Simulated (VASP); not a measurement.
**Al3GaN4: single point with PBE**

Al3GaN4:

```xyz
8
Lattice="3.3522 -4.7408 0.0000 3.3522 4.7408 0.0000 0.0000 0.0000 3.3522" Properties=species:S:1:pos:R:3 pbc="T T T"
Al    0.0000    0.0000    0.0000
Al    1.6761    2.3704    1.6761
Al    1.6761   -2.3704    1.6761
Ga    3.3522    0.0000    0.0000
N     3.3522   -2.3704    0.0000
N     3.3522    2.3704    0.0000
N     5.0283    0.0000    1.6761
N     1.6761    0.0000    1.6761
```

| Quantity | Value |
| --- | --- |
| Program | VASP 6.6.1 |
| Task | single point |
| Functional | PBE |
| Potentials or basis | VASP PAW PBE potentials, release 64 (Al, Ga_d, N) |
| Cutoff | 520 eV |
| k mesh | 4 × 4 × 6 |
| Occupations | gaussian, width 0.1 eV |
| Spin | no spin polarisation |

* Pressure: -40.4 GPa
* Largest force: 0.529 eV/Å
* Band gap on the k mesh: zero (bands 21 and 22 overlap by 0.14 eV)

Forces in eV/Å, atoms in the order of the input:
```
Al   0.000  0.000  0.000
Al   0.000  0.000  0.000
Al   0.000  0.000  0.000
Ga   0.000  0.000  0.000
N    0.000 -0.386  0.000
N    0.000  0.386  0.000
N    0.529  0.000  0.000
N   -0.529  0.000  0.000
```

Stress tensor (GPa, compression positive):
```
-40.42   0.00   0.00
  0.00 -40.49   0.00
  0.00   0.00 -40.32
```

Levels at points of the mesh, in eV from the Fermi level:
```
           k point  band 18  band 19  band 20  band 21  band 22  band 23  band 24  band 25
(0.00, 0.00, 0.00)    -0.28    -0.26    -0.09    -0.09    -0.09     0.56     3.49     3.49
(0.50, 0.00, 0.00)    -0.33    -0.33    -0.18    -0.18     2.38     2.93     3.11     3.25
(0.50, 0.50, 0.00)    -1.03    -1.02    -0.58    -0.34     2.63     3.20     4.93     5.15
(0.00, 0.00, 0.50)    -2.55    -2.44    -0.58    -0.33     3.12     3.88     5.04     5.15
(0.50, 0.00, 0.50)    -1.27    -1.25    -1.19    -1.08     2.13     3.24     3.26     3.33
(0.50, 0.50, 0.50)    -0.51    -0.50    -0.28    -0.27    -0.18     0.83     3.49     3.49
```

Run time: 45 s on 1 thread of Intel(R) Xeon(R) 6975P-C (Granite Rapids) (shared host), peak memory 0.28 GiB.

Caveat: the cell stands under tension; semilocal functionals underestimate gaps, so a narrow gap can read as zero.
